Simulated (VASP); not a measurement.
# Mg (Fm-3m) in VASP: notebook

The runs below take Mg through relaxation of cell and atoms, with PBEsol.

All numbers are computed with VASP 6.6.1; they aren't measurements. Logs are shortened: lines on timing, memory, paths and dates and some standing lists are left out, and cuts for length are marked.

**1. The cell of the first run**

The structure is cubic, space group Fm-3m (No. 225). Conventional cell: a = 4.530 Å, b = 4.530 Å, c = 4.530 Å, α = 90.00°, β = 90.00°, γ = 90.00°. Within 4.2 Å of Mg (site symmetry m-3m) lie 12 Mg at 3.20 Å.

This isn't the form of Mg at room conditions, which is hcp.

**2. Relaxation of cell and atoms, PBEsol, target pressure 40 GPa, at which the enthalpy is minimised**

Input file INCAR:

```
SYSTEM = Mg
ALGO = Normal
EDIFF = 1E-7
EDIFFG = -0.01
ENCUT = 600
GGA = PS
GGA_COMPAT = .FALSE.
IBRION = 2
ISIF = 3
ISMEAR = 1
LASPH = .TRUE.
LCHARG = .FALSE.
LREAL = .FALSE.
LWAVE = .FALSE.
NELM = 120
NELMIN = 4
NSW = 60
PREC = Accurate
PSTRESS = 400.0
SIGMA = 0.1
```

Input file KPOINTS:

```
k-points
0
G
  7 7 7
  0 0 0
```

Input file POSCAR:

```
Mg
1.0
    0.0000000000      2.2650000000      2.2650000000
    2.2650000000      0.0000000000      2.2650000000
    2.2650000000      2.2650000000      0.0000000000
Mg
1
Direct
    0.0000000000      0.0000000000      0.0000000000
```

Potentials or basis: VASP PAW PBE potentials, release 64 (Mg).

Command:

```
$ cat potpaw_PBE.64/Mg/POTCAR > POTCAR
$ mpirun -np 1 vasp_std > vasp.out
```

OUTCAR:

```text
SYSTEM = Mg
   EDIFF = 1E-7
   EDIFFG = -0.01
   ENCUT = 600
   GGA = PS
   IBRION = 2
   ISIF = 3
   ISMEAR = 1
   LASPH = .TRUE.
   LREAL = .FALSE.
   NELM = 120
   NELMIN = 4
   NSW = 60
   PREC = Accurate
   PSTRESS = 400.0

 ion  position               nearest neighbor table
   1  0.000  0.000  0.000-

  LATTYP: Found a face centered cubic cell.
 ALAT       =     4.5300000000

  Lattice vectors:

 A1 = (   0.0000000000,   2.2650000000,   2.2650000000)
 A2 = (   2.2650000000,   0.0000000000,   2.2650000000)
 A3 = (   2.2650000000,   2.2650000000,   0.0000000000)

Analysis of symmetry for initial positions (statically):
=====================================================================
 Subroutine PRICEL returns:
 Original cell was already a primitive cell.

 Routine SETGRP: Setting up the symmetry group for a
 face centered cubic supercell.

 Subroutine GETGRP returns: Found 48 space group operations
 (whereof 48 operations were pure point group operations)
 out of a pool of 48 trial point group operations.

The static configuration has the point symmetry O_h .

Analysis of symmetry for dynamics (positions and initial velocities):
=====================================================================
 Subroutine PRICEL returns:
 Original cell was already a primitive cell.

 Routine SETGRP: Setting up the symmetry group for a
 face centered cubic supercell.

 Subroutine GETGRP returns: Found 48 space group operations
 (whereof 48 operations were pure point group operations)
 out of a pool of 48 trial point group operations.

The dynamic configuration has the point symmetry O_h .

 Subroutine INISYM returns: Found 48 space group operations
 (whereof 48 operations are pure point group operations),
 and found     1 'primitive' translations

----------------------------------------------------------------------------------------

                                     Primitive cell

  volume of cell :      23.2399

  direct lattice vectors                    reciprocal lattice vectors
     0.000000000  2.265000000  2.265000000    -0.220750552  0.220750552  0.220750552
     2.265000000  0.000000000  2.265000000     0.220750552 -0.220750552  0.220750552
     2.265000000  2.265000000  0.000000000     0.220750552  0.220750552 -0.220750552

  length of vectors
     3.203193719  3.203193719  3.203193719     0.382351172  0.382351172  0.382351172
[... 24 lines left out ...]
     0.054621596  0.054621596  0.054621596

  Shift w.r.t. Gamma in fractional coordinates (k-lattice)
     0.000000000  0.000000000  0.000000000

 Subroutine IBZKPT returns following result:
 ===========================================

 Found     20 irreducible k-points:

 Following reciprocal coordinates:
            Coordinates               Weight
  0.000000  0.000000  0.000000      1.000000
  0.142857  0.000000  0.000000      8.000000
  0.285714  0.000000  0.000000      8.000000
  0.428571  0.000000  0.000000      8.000000
  0.142857  0.142857  0.000000      6.000000
  0.285714  0.142857  0.000000     24.000000
[... 12 lines left out ...]
 -0.428571  0.428571  0.142857     24.000000
 -0.285714  0.428571  0.142857     24.000000
   k-points           NKPTS =     20   k-points in BZ     NKDIM =     20   number of bands    NBANDS=      5
   number of dos      NEDOS =    301   number of ions     NIONS =      1
   total plane-waves  NPLWV =  21952
   dimension x,y,z NGX =    28 NGY =   28 NGZ =   28
   dimension x,y,z NGXF=    56 NGYF=   56 NGZF=   56
   ions per type =               1
   NGX,Y,Z   is equivalent  to a cutoff of  14.53, 14.53, 14.53 a.u.
   NGXF,Y,Z  is equivalent  to a cutoff of  29.06, 29.06, 29.06 a.u.
 SYSTEM =  Mg
   PREC   = accura    normal or accurate (medium, high low for compatibility)
   ISTART =      0    job   : 0-new  1-cont  2-samecut
   ICHARG =      2    charge: 1-file 2-atom 10-const
   ISPIN  =      1    spin polarized calculation?
   LNONCOLLINEAR =      F non collinear calculations
   LSORBIT =      F    spin-orbit coupling
   LASPH  =      T    aspherical Exc in radial PAW
   ENCUT  =  600.0 eV  44.10 Ry    6.64 a.u.   6.40  6.40  6.40*2*pi/ulx,y,z
   NELM   =    120;   NELMIN=  4; NELMDL= -5     # of ELM steps
   EDIFF  = 0.1E-06   stopping-criterion for ELM
   LREAL  =      F    real-space projection
   EDIFFG = -.1E-01   stopping-criterion for IOM
   NSW    =     60    number of steps for IOM
   IBRION =      2    ionic relax: 0-MD 1-quasi-New 2-CG
   NFREE  =      1    steps in history (QN), initial steepest desc. (CG)
   ISIF   =      3    stress and relaxation
   ISYM   =      2    0-nonsym 1-usesym 2-fastsym
   POTIM  = 0.5000    time-step for ionic-motion
   TEBEG  =    0.0;   TEEND  =   0.0 temperature during run
   PSTRESS=  400.0 pullay stress
   NELECT =       2.0000    total number of electrons
   NUPDOWN=      -1.0000    fix difference up-down
   EMIN   =  10.00;   EMAX   =-10.00  energy-range for DOS
   EFERMI =   0.00;   METHOD = LEGACY
   ISMEAR =     1;   SIGMA  =   0.10  broadening in eV -4-tet -1-fermi 0-gaus
   EFERMI_NEDOS =   21; number of points for ismear=-14 and -15
   IALGO  =     38    algorithm
   IMIX   =      4    mixing-type and parameters
     AMIX     =   0.40;   BMIX     =  1.00
     AMIX_MAG =   1.60;   BMIX_MAG =  1.00
  volume/ion in A,a.u.               =      23.24       156.83
  Fermi-wavevector in a.u.,A,eV,Ry     =   0.722781  1.365858  7.107848  0.522412
  Thomas-Fermi vector in A             =   1.812831
   LORBIT       =      0    0 simple, 1 ext, 2 COOP (PROOUT), +10 PAW based schemes
   GGA     = PS    functional components
   LHFCALC =     F    Hartree Fock is set to
   AEXX    =    0.0000 exact exchange contribution
   IVDW    =     0    specifies the selected vdW correction
   LEPSILON=     F    determine dielectric tensor
   LRPA    =     F    only Hartree local field effects (RPA)
 conjugate gradient relaxation of ions
 non-spin polarized calculation
 Methfessel and Paxton  Order N= 1 SIGMA  =   0.10
  energy-cutoff  :      600.00
  volume of cell :       23.24
 maximum number of plane-waves:       785
 NGX is ok and might be reduce to    28

--------------------------------------- Ionic step        1  -------------------------------------------

 number of electron       2.0000000 magnetization

 Free energy of the ion-electron system (eV)
  ---------------------------------------------------
  ext. energy  EPLUGINS =         0.00000000
  ---------------------------------------------------
  free energy    TOTEN  =        -1.73328603 eV

  energy without entropy =       -1.73225506  energy(sigma->0) =       -1.73294237

 E-fermi :   2.6144     XC(G=0):  -8.4956

 val. band max:        2.5721663273   @ k =  -0.4286   0.4286   0.0000
 cond. band min:       2.6437312562   @ k =   0.4286   0.0000   0.0000
 fundamental gap:      0.0715649289
 Fermi energy:         2.6144005332
[... 639 lines left out ...]
--------------------------------------- Ionic step        5  -------------------------------------------

 number of electron       2.0000000 magnetization

 Free energy of the ion-electron system (eV)
  ---------------------------------------------------
  ext. energy  EPLUGINS =         0.00000000
  ---------------------------------------------------
  free energy    TOTEN  =        -1.02894273 eV

  energy without entropy =       -1.02959929  energy(sigma->0) =       -1.02916158

 E-fermi :   5.6616     XC(G=0): -10.1188

 val. band max:        5.5626405554   @ k =  -0.4286   0.4286   0.0000
 cond. band min:       5.7827887613   @ k =   0.4286   0.0000   0.0000
 fundamental gap:      0.2201482060
 Fermi energy:         5.6615812360
[... 190 lines left out ...]
  energy  without entropy=       -1.0295992876  energy(sigma->0) =       -1.02916158

  enthalpy is  TOTEN    =         2.5882072116 eV   P V=        3.6171499384

 reached required accuracy - stopping structural energy minimisation
```

Wall time 14 s (1 thread of Intel Xeon Platinum 8375C at 2.90GHz (Ice Lake), shared host); peak memory 0.17 GiB.

What came out:

| Item | Value |
| --- | --- |
| Free energy | -1.0289 eV |
| Relaxed volume | 14.49 Å³/atom |
| Relaxed cell | a = 2.736 Å, b = 2.736 Å, c = 2.736 Å, α = 60.00°, β = 60.00°, γ = 60.00° |
| Space group after relaxing (to 0.1 Å) | Fm-3m (No. 225) |
| Energy change on relaxing (the run minimises the enthalpy) | +704.3 meV/atom |
| Ionic steps | 5 |
| Pressure after relaxing | 40.0 GPa |
| Band gap on the k mesh | zero (bands 1 and 2 overlap by 0.95 eV) |

The path:
```
step  energy change (eV)  largest force (eV/Å)  pressure (GPa)  volume (Å³)
   1              0.0000                0.0000           -0.94        23.24
   2              4.8503                0.0000          244.60         8.44
   3              0.5140                0.0000           31.19        15.35
   4              0.6407                0.0000           37.10        14.75
   5              0.7043                0.0000           40.04        14.49
```

Final structure:
```yaml
crystal:
  lattice:
    - [0.00000, 1.93492, 1.93492]
    - [1.93492, 0.00000, 1.93492]
    - [1.93492, 1.93492, 0.00000]
  atoms:
    - { symbol: Mg, position: [0.00000, 0.00000, 0.00000] }
```

Caveat: the cell is relaxed towards a set pressure, so the run minimises the enthalpy, not the energy; the volume moved by over 15 % at a fixed basis, so the end points are rough; the PAW data sets were made with another functional, which shifts forces and pressure a little.

**3. Relaxation of cell and atoms, PBEsol, target pressure 60 GPa, at which the enthalpy is minimised**

Input file INCAR:

```
  PREC = Accurate
  ENCUT = 600
  EDIFF = 1E-7
  ISMEAR = 1
  SIGMA = 0.1
  LREAL = F
  LASPH = T
  NELM = 120
  ALGO = Normal
  ISIF = 3
  LWAVE = F
  LCHARG = F
  GGA = PS
  IBRION = 2
  NSW = 60
  EDIFFG = -0.01
  PSTRESS = 600.0
  GGA_COMPAT = F
  NELMIN = 4
```

Input file KPOINTS:

```
Automatic mesh
0
Gamma
  7 7 7
```

POSCAR is that of step 2.

Potentials or basis: VASP PAW PBE potentials, release 64 (Mg).

Command:

```
$ cat potpaw_PBE.64/Mg/POTCAR > POTCAR
$ mpirun -np 1 vasp_std > vasp.out
```

Run time: 40 s. Hardware: 1 thread of Intel Xeon Platinum 8375C at 2.90GHz (Ice Lake), shared host; peak memory 0.19 GiB.

It converged, with:

- Free energy: -0.5942 eV
- Relaxed volume: 13.08 Å³/atom
- Relaxed cell: a = 2.644 Å, b = 2.644 Å, c = 2.644 Å, α = 60.00°, β = 60.00°, γ = 60.00°
- Space group after relaxing (to 0.1 Å): Fm-3m (No. 225)
- Energy change on relaxing (the run minimises the enthalpy): +1139.1 meV/atom
- Ionic steps: 19
- Pressure after relaxing: 60.0 GPa
- Band gap on the k mesh: zero (bands 1 and 2 overlap by 0.88 eV)

The path:
```
step  energy change (eV)  largest force (eV/Å)  pressure (GPa)  volume (Å³)
   1              0.0000                0.0000           -0.94        23.24
   2             19.9714                0.0000         1304.77         4.39
   3              0.4071                0.0000           26.11        15.95
   4              0.7045                0.0000           40.04        14.49
   5              1.1692                0.0000           61.39        13.00
   6              1.1066                0.0000           58.51        13.16
   7              1.1077                0.0000           58.55        13.16
   8              1.1108                0.0000           58.70        13.15
   9              1.1108                0.0000           58.70        13.15
  10              1.1109                0.0000           58.70        13.15
  11              1.1111                0.0000           58.71        13.15
  12              1.1114                0.0000           58.72        13.15
  13              1.1120                0.0000           58.75        13.15
  14              1.1133                0.0000           58.81        13.15
  15              1.1159                0.0000           58.93        13.14
  16              1.1211                0.0000           59.17        13.12
  17              1.1315                0.0000           59.65        13.10
  18              1.1524                0.0000           60.62        13.04
  19              1.1391                0.0000           60.00        13.08
```

Final structure:
```yaml
crystal:
  lattice:
    - [0.00000, 1.86991, 1.86991]
    - [1.86991, 0.00000, 1.86991]
    - [1.86991, 1.86991, 0.00000]
  atoms:
    - { symbol: Mg, position: [0.00000, 0.00000, 0.00000] }
```

Levels at points of the mesh, in eV from the Fermi level:
```
           k point  band 1  band 2  band 3  band 4  band 5
(0.00, 0.00, 0.00)   -9.97   16.01   16.01   16.01   19.24
```

Caveat: the cell is relaxed towards a set pressure, so the run minimises the enthalpy, not the energy; the volume moved by over 15 % at a fixed basis, so the end points are rough; the PAW data sets were made with another functional, which shifts forces and pressure a little.

The gap in the log of VASP goes by the Fermi energy; the results here count the filled bands.